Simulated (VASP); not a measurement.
# CmAs (Fm-3m) in VASP: single point with PBE+U

Aim: the single point of CmAs with PBE+U.

Everything below comes from runs of VASP 6.6.1. Logs are shortened: lines on timing, memory, paths and dates and some standing lists are left out, and cuts for length are marked.

**1. The cell of the first run**

Symmetry: Fm-3m, No. 225, cubic system. The conventional cell has a = 5.968 Å, b = 5.968 Å, c = 5.968 Å, α = 90.00°, β = 90.00°, γ = 90.00°. Cm (site symmetry m-3m) has 6 As at 2.98 Å within 3.9 Å. As (site symmetry m-3m) has 6 Cm at 2.98 Å within 3.9 Å.

**2. Single point, PBE+U**

The input, INCAR:

```
PREC = Accurate
ENCUT = 520
EDIFF = 1E-7
ISMEAR = 0
SIGMA = 0.05
LREAL = False
LASPH = True
NELM = 150
ALGO = Normal
ISIF = 2
LWAVE = False
LCHARG = True
LMAXMIX = 6
LDAU = True
LDAUTYPE = 2
LDAUL = 3 -1
LDAUU = 4 0
LDAUJ = 0 0
LDAUPRINT = 1
GGA = PE
LELF = True
LVHAR = True
NBANDS = 18
```

The input, KPOINTS:

```
regular mesh
0
Gamma
  8 8 8
```

The input, POSCAR:

```
CmAs
1.0
    0.0000000000      2.9839789859      2.9839789859
    2.9839789859      0.0000000000      2.9839789859
    2.9839789859      2.9839789859      0.0000000000
Cm As
1 1
Direct
    0.5000000000      0.5000000000      0.5000000000
    0.0000000000      0.0000000000      0.0000000000
```

Potentials or basis: VASP PAW PBE potentials, release 64 (Cm, As).

Run with:

```sh
> cat potpaw_PBE.64/Cm/POTCAR potpaw_PBE.64/As/POTCAR > POTCAR
> mpirun -np 1 vasp_std > vasp.out
```

OUTCAR:

```text
PREC = Accurate
   ENCUT = 520
   EDIFF = 1E-7
   ISMEAR = 0
   LREAL = False
   LASPH = True
   NELM = 150
   ISIF = 2
   GGA = PE

 ion  position               nearest neighbor table
   1  0.500  0.500  0.500-   2 2.98   2 2.98   2 2.98   2 2.98   2 2.98   2 2.98
   2  0.000  0.000  0.000-   1 2.98   1 2.98   1 2.98   1 2.98   1 2.98   1 2.98

  LATTYP: Found a face centered cubic cell.
 ALAT       =     5.9679579718

  Lattice vectors:

 A1 = (   0.0000000000,   2.9839789859,   2.9839789859)
 A2 = (   2.9839789859,   0.0000000000,   2.9839789859)
 A3 = (   2.9839789859,   2.9839789859,   0.0000000000)

Analysis of symmetry for initial positions (statically):
=====================================================================
 Subroutine PRICEL returns:
 Original cell was already a primitive cell.

 Routine SETGRP: Setting up the symmetry group for a
 face centered cubic supercell.

 Subroutine GETGRP returns: Found 48 space group operations
 (whereof 48 operations were pure point group operations)
 out of a pool of 48 trial point group operations.

The static configuration has the point symmetry O_h .

Analysis of symmetry for dynamics (positions and initial velocities):
=====================================================================
 Subroutine PRICEL returns:
 Original cell was already a primitive cell.

 Routine SETGRP: Setting up the symmetry group for a
 face centered cubic supercell.

 Subroutine GETGRP returns: Found 48 space group operations
 (whereof 48 operations were pure point group operations)
[... 174 lines left out ...]
  o =  0.1918  v =  0.0018  0.0000  0.0014 -0.0955  0.6096  0.0000 -0.7870  0.0000  0.0000  0.0000  0.0000  0.0000  0.0000  0.0000      0.0000  0.0000  0.0000  0.0000  0.0000  0.0000  0.0000  0.0000  0.0000  0.0000  0.0000  0.0000  0.0000  0.0000
  o =  0.1918  v =  0.0000  0.0000  0.0000  0.0000  0.0000  0.0000  0.0000  0.0018  0.0000  0.0014 -0.0955  0.6096  0.0000 -0.7870      0.0000  0.0000  0.0000  0.0000  0.0000  0.0000  0.0000  0.0000  0.0000  0.0000  0.0000  0.0000  0.0000  0.0000
  o =  0.1918  v = -0.7906 -0.0000 -0.6124  0.0006  0.0015  0.0000 -0.0019  0.0000  0.0000  0.0000  0.0000  0.0000  0.0000  0.0000      0.0000  0.0000  0.0000  0.0000  0.0000  0.0000  0.0000  0.0000  0.0000  0.0000  0.0000  0.0000  0.0000  0.0000
  o =  0.1918  v =  0.0000  0.0000  0.0000  0.0000  0.0000  0.0000  0.0000 -0.7906 -0.0000 -0.6124  0.0006  0.0015  0.0000 -0.0019      0.0000  0.0000  0.0000  0.0000  0.0000  0.0000  0.0000  0.0000  0.0000  0.0000  0.0000  0.0000  0.0000  0.0000
  o =  0.9854  v =  0.0000  0.0000  0.0000  0.0000  0.0000  0.0000  0.0000 -0.0010  0.0000  0.0013  0.0000 -0.1516 -0.9814 -0.1174      0.0000  0.0000  0.0000  0.0000  0.0000  0.0000  0.0000  0.0000  0.0000  0.0000  0.0000  0.0000  0.0000  0.0000
  o =  0.9854  v = -0.0010  0.0000  0.0013  0.0000 -0.1516 -0.9814 -0.1174  0.0000  0.0000  0.0000  0.0000  0.0000  0.0000  0.0000      0.0000  0.0000  0.0000  0.0000  0.0000  0.0000  0.0000  0.0000  0.0000  0.0000  0.0000  0.0000  0.0000  0.0000
  o =  0.9854  v = -0.6124  0.0000  0.7906 -0.0000 -0.0002  0.0017 -0.0002  0.0000  0.0000  0.0000  0.0000  0.0000  0.0000  0.0000      0.0000  0.0000  0.0000  0.0000  0.0000  0.0000  0.0000  0.0000  0.0000  0.0000  0.0000  0.0000  0.0000  0.0000
  o =  0.9854  v =  0.0000  0.0000  0.0000  0.0000  0.0000  0.0000  0.0000 -0.6124  0.0000  0.7906 -0.0000 -0.0002  0.0017 -0.0002      0.0000  0.0000  0.0000  0.0000  0.0000  0.0000  0.0000  0.0000  0.0000  0.0000  0.0000  0.0000  0.0000  0.0000
  o =  0.9854  v = -0.0004  0.0000  0.0005  0.0000  0.7759 -0.1917  0.6010  0.0000  0.0000  0.0000  0.0000  0.0000  0.0000  0.0000      0.0000  0.0000  0.0000  0.0000  0.0000  0.0000  0.0000  0.0000  0.0000  0.0000  0.0000  0.0000  0.0000  0.0000
  o =  0.9854  v =  0.0000  0.0000  0.0000  0.0000  0.0000  0.0000  0.0000 -0.0004  0.0000  0.0005  0.0000  0.7759 -0.1917  0.6010      0.0000  0.0000  0.0000  0.0000  0.0000  0.0000  0.0000  0.0000  0.0000  0.0000  0.0000  0.0000  0.0000  0.0000

 number of electron      23.0000002 magnetization

 Free energy of the ion-electron system (eV)
  ---------------------------------------------------
  ext. energy  EPLUGINS =         0.00000000
  ---------------------------------------------------
  free energy    TOTEN  =       -17.05353713 eV

  energy without entropy =      -17.03295775  energy(sigma->0) =      -17.04324744

 E-fermi :   7.1445     XC(G=0): -10.4189

 val. band max:        7.1424592222   @ k =  -0.3750   0.3750   0.0000
 cond. band min:       7.1454111700   @ k =  -0.3750   0.2500   0.1250
 fundamental gap:      0.0029519478
 Fermi energy:         7.1444647205

 k-point     1 :       0.0000    0.0000    0.0000
  band No.  band energies     occupation
      1     -43.2276      2.00000
      2     -13.3201      2.00000
      3     -13.3201      2.00000
      4     -13.3201      2.00000
      5      -3.9477      2.00000
      6       4.1564      2.00000
[... 481 lines left out ...]
      5      -2.5466      2.00000
      6       3.2041      2.00000
[... 10 lines left out ...]
     17      10.4457      0.00000
     18      11.8675      0.00000

 [... further k-points ...]

------------------------ aborting loop because EDIFF is reached ----------------------------------------

  FORCE on cell =-STRESS in cart. coord.  units (eV):
  Direction    XX          YY          ZZ          XY          YZ          ZX
  --------------------------------------------------------------------------------------
  -------------------------------------------------------------------------------------
  Total       -1.5590005     -1.5590005     -1.5590005      0.0000000     -0.0000000     -0.0000000
  in kB      -47.0045122    -47.0045122    -47.0045122      0.0000000     -0.0000000     -0.0000000
  external PRESSURE =     -47.0045122 kB  Pullay stress =       0.0000000 kB

 VOLUME and BASIS-vectors are now :
 -----------------------------------------------------------------------------
  energy-cutoff  :      520.00
  volume of cell :       53.14
      direct lattice vectors                 reciprocal lattice vectors
     0.000000000  2.983978986  2.983978986    -0.167561502  0.167561502  0.167561502
     2.983978986  0.000000000  2.983978986     0.167561502 -0.167561502  0.167561502
     2.983978986  2.983978986  0.000000000     0.167561502  0.167561502 -0.167561502

 POSITION                                       TOTAL-FORCE (eV/Angst)
 -----------------------------------------------------------------------------------
      2.98398      2.98398      2.98398        -0.000000      0.000000      0.000000
      0.00000      0.00000      0.00000         0.000000     -0.000000     -0.000000
 -----------------------------------------------------------------------------------
    total drift:                               -0.000000     -0.000000      0.000000

  FREE ENERGIE OF THE ION-ELECTRON SYSTEM (eV)
  ---------------------------------------------------
  free  energy   TOTEN  =       -17.0535371252 eV

  energy  without entropy=      -17.0329577482  energy(sigma->0) =      -17.04324744
```

Run time: 25 s. Hardware: 1 thread of Intel Xeon 6975P-C (Granite Rapids), shared host; peak memory 0.2 GiB.

What came out:

```yaml
Free_energy: -17.0535 eV
Pressure: -4.7 GPa
Band_gap_on_the_k_mesh: zero (an odd number of electrons rules out a gap without spin polarisation)
```

Levels at points of the mesh, in eV from the Fermi level:
```csv
k point,band 7,band 8,band 9,band 10,band 11,band 12,band 13,band 14,band 15,band 16
"(0.00, 0.00, 0.00)",-2.99,-2.99,-1.13,-1.13,-1.13,0.85,1.49,1.49,1.49,1.85
"(0.50, 0.00, 0.00)",-3.15,-3.15,-2.98,-2.21,-2.21,-0.02,0.12,0.12,1.12,4.33
"(0.50, 0.50, 0.00)",-3.25,-3.14,-2.19,-0.83,-0.83,-0.49,0.07,0.72,0.72,1.21
```

Eigenvalues of the final occupation matrices:
```
    site  spin  trace                         eigenvalues
site 1 f     1   3.54  0.01 0.19 0.19 0.19 0.99 0.99 0.99
site 1 f     2   3.54  0.01 0.19 0.19 0.19 0.99 0.99 0.99
```

Caveat: the cell stands under tension; spin-orbit coupling is left out, which moves the levels of the heavy elements; an odd number of electrons without spin polarisation forces a metal; a magnetic or distorted state may lie lower; U without spin polarisation on a metal has little footing; the U is typed as a test and isn't derived for this compound. Spin polarisation is off, so any magnetic state and its effect on volume and gap are missing.
